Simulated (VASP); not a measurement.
# Cu (Fm-3m) in VASP: further runs

The runs below take Cu through single point, with PBEsol.

All numbers are computed with VASP 6.6.1; they aren't measurements. Logs are shortened: lines on timing, memory, paths and dates and some standing lists are left out, and cuts for length are marked.

### 1 The cell of the first run

The structure is cubic, space group Fm-3m (No. 225). The conventional cell has a = 3.599 Å, b = 3.599 Å, c = 3.599 Å, α = 90.00°, β = 90.00°, γ = 90.00°. Cu (site symmetry m-3m) has 12 Cu at 2.54 Å within 3.4 Å.

### 2 Single point, PBEsol (11.65 Å³/atom)

INCAR

```
ALGO     = Normal         # electronic algorithm
EDIFF    = 1E-6           # SCF threshold, eV
ENCUT    = 600            # plane-wave cutoff, eV
GGA      = PS             # functional
GGA_COMPAT= False        
ISIF     = 2              # what is computed and relaxed
ISMEAR   = 0              # smearing method
LASPH    = True           # aspherical terms in the spheres
LCHARG   = True           # write CHGCAR
LELF     = True           # ELF
LREAL    = False          # projectors in reciprocal space
LVHAR    = True         
LWAVE    = False          # write WAVECAR
NBANDS   = 12             # bands
NELM     = 120            # most SCF steps
PREC     = Accurate       # precision mode
SIGMA    = 0.1            # smearing width, eV
```

KPOINTS

```
k-points
0
Gamma
  20 20 20
```

POSCAR

```
Cu
1.0
    0.0000000000      1.7994778223      1.7994778223
    1.7994778223      0.0000000000      1.7994778223
    1.7994778223      1.7994778223      0.0000000000
Cu
1
Direct
    0.0000000000      0.0000000000      0.0000000000
```

Potentials or basis: VASP PAW PBE potentials, release 64 (Cu).

The run is started by

```console
> cat potpaw_PBE.64/Cu/POTCAR > POTCAR
> mpirun -np 1 vasp_std > vasp.out
```

OUTCAR:

```text
EDIFF = 1E-6
   ENCUT = 600
   GGA = PS
   ISIF = 2
   ISMEAR = 0
   LASPH = True
   LREAL = False
   NELM = 120
   PREC = Accurate

 ion  position               nearest neighbor table
   1  0.000  0.000  0.000-

  LATTYP: Found a face centered cubic cell.
 ALAT       =     3.5989556446

  Lattice vectors:

 A1 = (   0.0000000000,   1.7994778223,   1.7994778223)
 A2 = (   1.7994778223,   0.0000000000,   1.7994778223)
 A3 = (   1.7994778223,   1.7994778223,   0.0000000000)

Analysis of symmetry for initial positions (statically):
=====================================================================
 Subroutine PRICEL returns:
 Original cell was already a primitive cell.

 Routine SETGRP: Setting up the symmetry group for a
 face centered cubic supercell.

 Subroutine GETGRP returns: Found 48 space group operations
 (whereof 48 operations were pure point group operations)
 out of a pool of 48 trial point group operations.

The static configuration has the point symmetry O_h .

Analysis of symmetry for dynamics (positions and initial velocities):
=====================================================================
 Subroutine PRICEL returns:
 Original cell was already a primitive cell.

 Routine SETGRP: Setting up the symmetry group for a
 face centered cubic supercell.

 Subroutine GETGRP returns: Found 48 space group operations
 (whereof 48 operations were pure point group operations)
 out of a pool of 48 trial point group operations.

The dynamic configuration has the point symmetry O_h .

 Subroutine INISYM returns: Found 48 space group operations
 (whereof 48 operations are pure point group operations),
 and found     1 'primitive' translations

----------------------------------------------------------------------------------------

                                     Primitive cell

  volume of cell :      11.6539

  direct lattice vectors                    reciprocal lattice vectors
     0.000000000  1.799477822  1.799477822    -0.277858384  0.277858384  0.277858384
     1.799477822  0.000000000  1.799477822     0.277858384 -0.277858384  0.277858384
     1.799477822  1.799477822  0.000000000     0.277858384  0.277858384 -0.277858384

  length of vectors
     2.544845941  2.544845941  2.544845941     0.481264839  0.481264839  0.481264839

  position of ions in fractional coordinates (direct lattice)
     0.000000000  0.000000000  0.000000000

  ion indices of the primitive-cell ions
   primitive index   ion index
                 1           1

[... 80 lines left out ...]
   TEBEG  =    0.0;   TEEND  =   0.0 temperature during run
   PSTRESS=    0.0 pullay stress
   NELECT =      11.0000    total number of electrons
   NUPDOWN=      -1.0000    fix difference up-down
   EMIN   =  10.00;   EMAX   =-10.00  energy-range for DOS
   EFERMI =   0.00;   METHOD = LEGACY
   ISMEAR =     0;   SIGMA  =   0.10  broadening in eV -4-tet -1-fermi 0-gaus
   EFERMI_NEDOS =   21; number of points for ismear=-14 and -15
   IALGO  =     38    algorithm
   IMIX   =      4    mixing-type and parameters
     AMIX     =   0.40;   BMIX     =  1.00
     AMIX_MAG =   1.60;   BMIX_MAG =  1.00
  volume/ion in A,a.u.               =      11.65        78.64
  Fermi-wavevector in a.u.,A,eV,Ry     =   1.605890  3.034693 35.087846  2.578884
  Thomas-Fermi vector in A             =   2.702165
   LORBIT       =      0    0 simple, 1 ext, 2 COOP (PROOUT), +10 PAW based schemes
   GGA     = PS    functional components
   LHFCALC =     F    Hartree Fock is set to
   AEXX    =    0.0000 exact exchange contribution
   IVDW    =     0    specifies the selected vdW correction
   LEPSILON=     F    determine dielectric tensor
   LRPA    =     F    only Hartree local field effects (RPA)
 non-spin polarized calculation
 Gauss-broadening in eV      SIGMA  =   0.10
  energy-cutoff  :      600.00
  volume of cell :       11.65
 maximum number of plane-waves:       399
   NGX = 11   NGY = 11   NGZ = 11

 number of electron      11.0000006 magnetization

 Free energy of the ion-electron system (eV)
  ---------------------------------------------------
  ext. energy  EPLUGINS =         0.00000000
  ---------------------------------------------------
  free energy    TOTEN  =        -4.30667703 eV

  energy without entropy =       -4.30536223  energy(sigma->0) =       -4.30601963

 E-fermi :   7.5278     XC(G=0): -12.9857

 val. band max:        7.5226741325   @ k =   0.5000   0.2500   0.1000
 cond. band min:       7.5896053663   @ k =   0.5000   0.3500   0.1500
 fundamental gap:      0.0669312338
 Fermi energy:         7.5278065175

 k-point     1 :       0.0000    0.0000    0.0000
  band No.  band energies     occupation
      1      -1.9249      2.00000
      2       4.5000      2.00000
      3       4.5000      2.00000
      4       4.5000      2.00000
      5       5.3496      2.00000
      6       5.3496      2.00000
      7      30.2555      0.00000
      8      32.9736      0.00000
      9      32.9736      0.00000
     10      32.9736      0.00000
     11      35.4620      0.00000
     12      35.4620      0.00000
[... 331 lines left out ...]
 k-point    24 :      -0.3500    0.0500    0.0000
  band No.  band energies     occupation
      1       1.9264      2.00000
      2       4.5293      2.00000
      3       4.5705      2.00000
      4       4.6825      2.00000
      5       5.6694      2.00000
      6       5.9542      2.00000
      7      14.8984      0.00000
      8      27.4773      0.00000
      9      29.8685      0.00000
     10      30.8945      0.00000
     11      33.1802      0.00000
     12      34.9457      0.00000

 [... further k-points ...]

------------------------ aborting loop because EDIFF is reached ----------------------------------------

  FORCE on cell =-STRESS in cart. coord.  units (eV):
  Direction    XX          YY          ZZ          XY          YZ          ZX
  --------------------------------------------------------------------------------------
  -------------------------------------------------------------------------------------
  Total       -0.2802403     -0.2802403     -0.2802403      0.0000000      0.0000000     -0.0000000
  in kB      -38.5275790    -38.5275790    -38.5275790      0.0000000      0.0000000     -0.0000000
  external PRESSURE =     -38.5275790 kB  Pullay stress =       0.0000000 kB

 VOLUME and BASIS-vectors are now :
 -----------------------------------------------------------------------------
  energy-cutoff  :      600.00
  volume of cell :       11.65
      direct lattice vectors                 reciprocal lattice vectors
     0.000000000  1.799477822  1.799477822    -0.277858384  0.277858384  0.277858384
     1.799477822  0.000000000  1.799477822     0.277858384 -0.277858384  0.277858384
     1.799477822  1.799477822  0.000000000     0.277858384  0.277858384 -0.277858384

 POSITION                                       TOTAL-FORCE (eV/Angst)
 -----------------------------------------------------------------------------------
      0.00000      0.00000      0.00000         0.000000      0.000000      0.000000
 -----------------------------------------------------------------------------------
    total drift:                                0.000000      0.000000      0.000000

  FREE ENERGIE OF THE ION-ELECTRON SYSTEM (eV)
  ---------------------------------------------------
  free  energy   TOTEN  =        -4.3066770323 eV

  energy  without entropy=       -4.3053622289  energy(sigma->0) =       -4.30601963
```

OSZICAR:

```text
N       E                     dE             d eps       ncg     rms          rms(c)
DAV:   1     0.460293055542E+02    0.46029E+02   -0.59285E+03  6772   0.173E+03
DAV:   2    -0.370694861974E+01   -0.49736E+02   -0.45824E+02  6332   0.221E+02
DAV:   3    -0.538273365072E+01   -0.16758E+01   -0.16565E+01  7148   0.447E+01
DAV:   4    -0.539412326063E+01   -0.11390E-01   -0.11388E-01  6960   0.326E+00
DAV:   5    -0.539422031812E+01   -0.97057E-04   -0.97055E-04  7320   0.306E-01    0.839E+00
DAV:   6    -0.476362803170E+01    0.63059E+00   -0.17503E+01  7300   0.804E+01    0.432E+00
DAV:   7    -0.432055656096E+01    0.44307E+00   -0.27024E+00  7336   0.316E+01    0.561E-01
DAV:   8    -0.430862898450E+01    0.11928E-01   -0.58437E-03  7336   0.133E+00    0.330E-01
DAV:   9    -0.430667025172E+01    0.19587E-02   -0.11009E-02  7556   0.181E+00    0.239E-02
DAV:  10    -0.430667592004E+01   -0.56683E-05   -0.37581E-05  8988   0.104E-01    0.540E-03
DAV:  11    -0.430667704360E+01   -0.11236E-05   -0.38686E-07  5188   0.902E-03    0.463E-04
DAV:  12    -0.430667703231E+01    0.11296E-07   -0.56032E-08  3720   0.298E-03
   1 F= -.43066770E+01 E0= -.43060196E+01  d E =-.131480E-02
```

stdout:

```text
POSCAR found type information on POSCAR Cu
 POSCAR found :  1 types and       1 ions
 scaLAPACK will be used
 -----------------------------------------------------------------------------
|                                                                             |
|                                                                             |
|     You enforced a specific xc type in the INCAR file but a different       |
|     I HOPE YOU KNOW WHAT YOU ARE DOING!                                     |
|                                                                             |
 -----------------------------------------------------------------------------

 LDA part: xc-table for (Slater+PW92), standard interpolation
 POSCAR, INCAR and KPOINTS ok, starting setup
 FFT: planning ... GRIDC
 FFT: planning ... GRID_SOFT
 FFT: planning ... GRID
 WAVECAR not read
 entering main loop
```

Run time: 35 s. Hardware: 1 thread of Intel Xeon 8481C, shared host; peak memory 0.16 GiB.

What came out:

```yaml
Free_energy: -4.3067 eV
Pressure: -3.9 GPa
Band_gap_on_the_k_mesh: zero (an odd number of electrons rules out a gap without spin polarisation)
```

Caveat: the cell stands under tension; the PAW data sets were made with another functional, which shifts forces and pressure a little.

(Part 1 of 2 ends here.)

The gap in the log of VASP goes by the Fermi energy; the results here count the filled bands.